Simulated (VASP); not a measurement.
# Cl (Cmce) in VASP: a series of runs

Aim: see how the results for Cl move with the level of theory and the settings. Levels: PBE, PBE+D4. Tasks: single point.

Program: VASP 6.6.1. These are calculated values, not measurements. Logs are shortened: lines on timing, memory, paths and dates and some standing lists are left out, and cuts for length are marked.

## Step 1: The cell of the first run

It takes space group Cmce (No. 64, orthorhombic). Conventional cell: a = 6.290 Å, b = 4.500 Å, c = 8.210 Å, α = 90.00°, β = 90.00°, γ = 90.00°. Cl (site symmetry m) has 1 Cl at 2.02 Å within 2.7 Å.

## Step 2: Single point, PBE

INCAR reads:

```
SYSTEM = Cl
PREC = Accurate ; ENCUT = 520
EDIFF = 1E-6 ; ISMEAR = 0
SIGMA = 0.017 ; LREAL = .FALSE.
LASPH = .TRUE. ; NELM = 100
ALGO = Normal ; ISIF = 2
LWAVE = .FALSE. ; LCHARG = .FALSE.
GGA = PE ; NBANDS = 22
```

KPOINTS reads:

```
regular mesh
0
G
  7 7 4
  0 0 0
```

POSCAR reads:

```
Cl
1.0
    3.1450000000     -2.2500000000      0.0000000000
    3.1450000000      2.2500000000      0.0000000000
    0.0000000000      0.0000000000      8.2100000000
Cl
4
Direct
    0.3700000000      0.6300000000      0.4000000000
    0.1300000000      0.8700000000      0.9000000000
    0.6300000000      0.3700000000      0.6000000000
    0.8700000000      0.1300000000      0.1000000000
```

Potentials or basis: VASP PAW PBE potentials, release 64 (Cl).

The run is started by

```
$ cat potpaw_PBE.64/Cl/POTCAR > POTCAR
$ mpirun -np 1 vasp_std > vasp.out
```

OUTCAR:

```text
SYSTEM = Cl
   PREC = Accurate
   ENCUT = 520
   EDIFF = 1E-6
   ISMEAR = 0
   LREAL = .FALSE.
   LASPH = .TRUE.
   NELM = 100
   ISIF = 2
   GGA = PE

 ion  position               nearest neighbor table
   1  0.370  0.630  0.400-   3 2.02
   2  0.130  0.870  0.900-   4 2.02
   3  0.630  0.370  0.600-   1 2.02
   4  0.870  0.130  0.100-   2 2.02

  LATTYP: Found a base centered orthorhombic cell.
 ALAT       =     4.5000000000
 B/A-ratio  =     1.3977777778
 C/A-ratio  =     1.8244444444

  Lattice vectors:

 A1 = (  -3.1450000000,  -2.2500000000,   0.0000000000)
 A2 = (   3.1450000000,  -2.2500000000,   0.0000000000)
 A3 = (   0.0000000000,   0.0000000000,   8.2100000000)

Analysis of symmetry for initial positions (statically):
=====================================================================
 Subroutine PRICEL returns:
 Original cell was already a primitive cell.

 Routine SETGRP: Setting up the symmetry group for a
 base centered orthorhombic supercell.

 Subroutine GETGRP returns: Found  8 space group operations
 (whereof  4 operations were pure point group operations)
 out of a pool of  8 trial point group operations.

The static configuration has the point symmetry C_2h.
 The point group associated with its full space group is D_2h.

Analysis of symmetry for dynamics (positions and initial velocities):
=====================================================================
 Subroutine PRICEL returns:
 Original cell was already a primitive cell.

 Routine SETGRP: Setting up the symmetry group for a
 base centered orthorhombic supercell.

 Subroutine GETGRP returns: Found  8 space group operations
 (whereof  4 operations were pure point group operations)
 out of a pool of  8 trial point group operations.

The dynamic configuration has the point symmetry C_2h.
 The point group associated with its full space group is D_2h.

 Subroutine INISYM returns: Found  8 space group operations
 (whereof  4 operations are pure point group operations),
 and found     1 'primitive' translations

----------------------------------------------------------------------------------------

                                     Primitive cell

  volume of cell :     116.1920

  direct lattice vectors                    reciprocal lattice vectors
     3.145000000 -2.250000000  0.000000000     0.158982512 -0.222222222  0.000000000
     3.145000000  2.250000000  0.000000000     0.158982512  0.222222222  0.000000000
     0.000000000  0.000000000  8.210000000     0.000000000  0.000000000  0.121802680

  length of vectors
     3.866978795  3.866978795  8.210000000     0.273236445  0.273236445  0.121802680

  position of ions in fractional coordinates (direct lattice)
     0.370000000  0.630000000  0.400000000
     0.130000000  0.870000000  0.900000000
     0.630000000  0.370000000  0.600000000
     0.870000000  0.130000000  0.100000000

  ion indices of the primitive-cell ions
   primitive index   ion index
                 1           1
                 2           2
                 3           3
                 4           4

----------------------------------------------------------------------------------------

 KPOINTS: regular mesh

Automatic generation of k-mesh.
 Grid dimensions read from file:
 generate k-points for:    7    7    4

 Generating k-lattice:

  Cartesian coordinates                     Fractional coordinates (reciprocal lattice)
     0.022711787 -0.031746032  0.000000000     0.142857143  0.000000000  0.000000000
     0.022711787  0.031746032  0.000000000     0.000000000  0.142857143  0.000000000
     0.000000000  0.000000000  0.030450670     0.000000000  0.000000000  0.250000000

  Length of vectors
     0.039033778  0.039033778  0.030450670

  Shift w.r.t. Gamma in fractional coordinates (k-lattice)
     0.000000000  0.000000000  0.000000000

 Subroutine IBZKPT returns following result:
 ===========================================

 Found     48 irreducible k-points:

 Following reciprocal coordinates:
            Coordinates               Weight
  0.000000  0.000000  0.000000      1.000000
  0.142857  0.000000  0.000000      4.000000
  0.285714 -0.000000  0.000000      4.000000
  0.428571 -0.000000  0.000000      4.000000
  0.142857  0.142857  0.000000      2.000000
  0.285714  0.142857  0.000000      4.000000
[... 16 lines left out ...]
  0.428571  0.142857  0.250000      8.000000
 -0.428571  0.142857  0.250000      8.000000
 [... further k-points ...]
   k-points           NKPTS =     48   k-points in BZ     NKDIM =     48   number of bands    NBANDS=     22
   number of dos      NEDOS =    301   number of ions     NIONS =      4
   total plane-waves  NPLWV =  57600
   dimension x,y,z NGX =    30 NGY =   30 NGZ =   64
   dimension x,y,z NGXF=    60 NGYF=   60 NGZF=  128
   ions per type =               4
   NGX,Y,Z   is equivalent  to a cutoff of  12.90, 12.90, 12.96 a.u.
   NGXF,Y,Z  is equivalent  to a cutoff of  25.79, 25.79, 25.92 a.u.
 SYSTEM =  Cl
   PREC   = accura    normal or accurate (medium, high low for compatibility)
   ISTART =      0    job   : 0-new  1-cont  2-samecut
   ICHARG =      2    charge: 1-file 2-atom 10-const
   ISPIN  =      1    spin polarized calculation?
   LNONCOLLINEAR =      F non collinear calculations
   LSORBIT =      F    spin-orbit coupling
   LASPH  =      T    aspherical Exc in radial PAW
   ENCUT  =  520.0 eV  38.22 Ry    6.18 a.u.   7.19  7.19 15.27*2*pi/ulx,y,z
   NELM   =    100;   NELMIN=  2; NELMDL= -5     # of ELM steps
   EDIFF  = 0.1E-05   stopping-criterion for ELM
   LREAL  =      F    real-space projection
   EDIFFG = 0.1E-04   stopping-criterion for IOM
   NSW    =      0    number of steps for IOM
   IBRION =     -1    ionic relax: 0-MD 1-quasi-New 2-CG
   NFREE  =      0    steps in history (QN), initial steepest desc. (CG)
   ISIF   =      2    stress and relaxation
   ISYM   =      2    0-nonsym 1-usesym 2-fastsym
   POTIM  = 0.5000    time-step for ionic-motion
   TEBEG  =    0.0;   TEEND  =   0.0 temperature during run
   PSTRESS=    0.0 pullay stress
   NELECT =      28.0000    total number of electrons
   NUPDOWN=      -1.0000    fix difference up-down
   EMIN   =  10.00;   EMAX   =-10.00  energy-range for DOS
   EFERMI =   0.00;   METHOD = LEGACY
   ISMEAR =     0;   SIGMA  =   0.02  broadening in eV -4-tet -1-fermi 0-gaus
   EFERMI_NEDOS =   21; number of points for ismear=-14 and -15
   IALGO  =     38    algorithm
   IMIX   =      4    mixing-type and parameters
     AMIX     =   0.40;   BMIX     =  1.00
     AMIX_MAG =   1.60;   BMIX_MAG =  1.00
  volume/ion in A,a.u.               =      29.05       196.03
  Fermi-wavevector in a.u.,A,eV,Ry     =   1.018753  1.925163 14.120900  1.037857
  Thomas-Fermi vector in A             =   2.152228
   LORBIT       =      0    0 simple, 1 ext, 2 COOP (PROOUT), +10 PAW based schemes
   GGA     = PE    functional components
   LHFCALC =     F    Hartree Fock is set to
   AEXX    =    0.0000 exact exchange contribution
   IVDW    =     0    specifies the selected vdW correction
   LEPSILON=     F    determine dielectric tensor
   LRPA    =     F    only Hartree local field effects (RPA)
 non-spin polarized calculation
 Gauss-broadening in eV      SIGMA  =   0.02
  energy-cutoff  :      520.00
  volume of cell :      116.19
 maximum number of plane-waves:      3157
 NGX is ok and might be reduce to    30

 number of electron      27.9999999 magnetization

 Free energy of the ion-electron system (eV)
  ---------------------------------------------------
  ext. energy  EPLUGINS =         0.00000000
  ---------------------------------------------------
  free energy    TOTEN  =        -7.31312778 eV

  energy without entropy =       -7.31312778  energy(sigma->0) =       -7.31312778

 E-fermi :  -0.5500     XC(G=0):  -7.7354

 val. band max:       -0.6244722375   @ k =  -0.4286   0.4286   0.0000
 cond. band min:       1.9161620615   @ k =   0.1429   0.0000   0.0000
 fundamental gap:      2.5406342990
 Fermi energy:        -0.5500202576

 k-point     1 :       0.0000    0.0000    0.0000
  band No.  band energies     occupation
      1     -17.2016      2.00000
      2     -16.9987      2.00000
      3     -13.2256      2.00000
      4     -12.6883      2.00000
      5      -5.9059      2.00000
      6      -5.1082      2.00000
[... 14 lines left out ...]
     21       9.6063      0.00000
     22       9.9346      0.00000

 k-point     2 :       0.1429    0.0000    0.0000
  band No.  band energies     occupation
      1     -17.1660      2.00000
      2     -16.9815      2.00000
      3     -13.2023      2.00000
      4     -12.7214      2.00000
      5      -5.9011      2.00000
      6      -5.1513      2.00000
[... 14 lines left out ...]
     21       9.5104      0.00000
     22       9.9945      0.00000

 k-point     3 :       0.2857   -0.0000    0.0000
  band No.  band energies     occupation
      1     -17.0782      2.00000
      2     -16.9478      2.00000
      3     -13.1384      2.00000
      4     -12.8111      2.00000
      5      -5.8691      2.00000
      6      -5.2939      2.00000
[... 14 lines left out ...]
     21       9.7398      0.00000
     22      10.4761      0.00000

 k-point     4 :       0.4286   -0.0000    0.0000
  band No.  band energies     occupation
      1     -16.9864      2.00000
      2     -16.9391      2.00000
      3     -13.0446      2.00000
      4     -12.9296      2.00000
      5      -5.7552      2.00000
      6      -5.5325      2.00000
[... 14 lines left out ...]
     21      10.1055      0.00000
     22      10.7356      0.00000

 k-point     5 :       0.1429    0.1429    0.0000
  band No.  band energies     occupation
      1     -17.1598      2.00000
      2     -16.9672      2.00000
      3     -13.1947      2.00000
      4     -12.6935      2.00000
      5      -5.8814      2.00000
      6      -5.1462      2.00000
[... 14 lines left out ...]
     21      10.0994      0.00000
     22      10.1009      0.00000

 k-point     6 :       0.2857    0.1429    0.0000
  band No.  band energies     occupation
      1     -17.0956      2.00000
      2     -16.9309      2.00000
      3     -13.1495      2.00000
      4     -12.7341      2.00000
      5      -5.8542      2.00000
      6      -5.2209      2.00000
[... 14 lines left out ...]
     21       9.6713      0.00000
     22      10.1297      0.00000

 k-point     7 :       0.4286    0.1429    0.0000
  band No.  band energies     occupation
      1     -17.0109      2.00000
      2     -16.9079      2.00000
      3     -13.0818      2.00000
      4     -12.8355      2.00000
      5      -5.7932      2.00000
      6      -5.3929      2.00000
[... 324 lines left out ...]
      6      -5.5182      2.00000
[... 14 lines left out ...]
     21       9.7348      0.00000
     22      10.4927      0.00000

 k-point    21 :       0.1429    0.1429    0.2500
  band No.  band energies     occupation
      1     -17.1336      2.00000
      2     -16.9976      2.00000
      3     -13.1217      2.00000
      4     -12.7678      2.00000
      5      -5.7907      2.00000
      6      -5.2806      2.00000
[... 14 lines left out ...]
     21      10.0151      0.00000
     22      10.1931      0.00000

 k-point    22 :       0.2857    0.1429    0.2500
  band No.  band energies     occupation
      1     -17.0729      2.00000
      2     -16.9566      2.00000
      3     -13.0889      2.00000
      4     -12.7954      2.00000
      5      -5.7744      2.00000
      6      -5.3306      2.00000
[... 14 lines left out ...]
     21       9.8048      0.00000
     22      10.2058      0.00000

 k-point    23 :       0.4286    0.1429    0.2500
  band No.  band energies     occupation
      1     -16.9964      2.00000
      2     -16.9236      2.00000
      3     -13.0460      2.00000
      4     -12.8720      2.00000
      5      -5.7260      2.00000
      6      -5.4306      2.00000
[... 14 lines left out ...]
     21       9.8408      0.00000
     22      10.0212      0.00000

 k-point    24 :      -0.4286    0.1429    0.2500
  band No.  band energies     occupation
      1     -16.9500      2.00000
      2     -16.9373      2.00000
      3     -12.9938      2.00000
      4     -12.9687      2.00000
      5      -5.6091      2.00000
      6      -5.5841      2.00000
[... 14 lines left out ...]
     21       9.9258      0.00000
     22      10.2252      0.00000

 [... further k-points ...]
[... 5 lines left out ...]
  --------------------------------------------------------------------------------------
  -------------------------------------------------------------------------------------
  Total        0.8682538      0.0544271     -0.3077849      0.0000000      0.0000000      0.0000000
  in kB       11.9723928      0.7504973     -4.2440605      0.0000000      0.0000000      0.0000000
  external PRESSURE =       2.8262765 kB  Pullay stress =       0.0000000 kB

 VOLUME and BASIS-vectors are now :
 -----------------------------------------------------------------------------
  energy-cutoff  :      520.00
  volume of cell :      116.19
      direct lattice vectors                 reciprocal lattice vectors
     3.145000000 -2.250000000  0.000000000     0.158982512 -0.222222222  0.000000000
     3.145000000  2.250000000  0.000000000     0.158982512  0.222222222  0.000000000
     0.000000000  0.000000000  8.210000000     0.000000000  0.000000000  0.121802680

 POSITION                                       TOTAL-FORCE (eV/Angst)
 -----------------------------------------------------------------------------------
      3.14500      0.58500      3.28400         0.000000     -0.159690      0.070444
      3.14500      1.66500      7.38900         0.000000      0.159690      0.070444
      3.14500     -0.58500      4.92600         0.000000      0.159690     -0.070444
      3.14500     -1.66500      0.82100         0.000000     -0.159690     -0.070444
 -----------------------------------------------------------------------------------
    total drift:                                0.000000     -0.000000      0.000000

  FREE ENERGIE OF THE ION-ELECTRON SYSTEM (eV)
  ---------------------------------------------------
  free  energy   TOTEN  =        -7.3131277824 eV

  energy  without entropy=       -7.3131277824  energy(sigma->0) =       -7.31312778
```

Wall time 1.8 min (1 thread of Intel Xeon 8259CL, shared host); peak memory 0.26 GiB.

Results:

```yaml
Free_energy: -7.3131 eV
Pressure: 0.3 GPa
Largest_force: 0.175 eV/Å
Band_gap_on_the_k_mesh: 2.54 eV (least direct gap 2.59 eV)
```

Forces on the atoms (eV/Å):
```
Cl   0.000 -0.160  0.070
Cl   0.000  0.160  0.070
Cl   0.000  0.160 -0.070
Cl   0.000 -0.160 -0.070
```

Stress tensor (GPa, compression positive):
```
 1.20  0.00  0.00
 0.00  0.08  0.00
 0.00  0.00 -0.42
```

Caveat: this functional lacks dispersion, which holds the molecules together, so the pressure and a relaxed volume are unreliable.

(Part 1 of 3 ends here.)
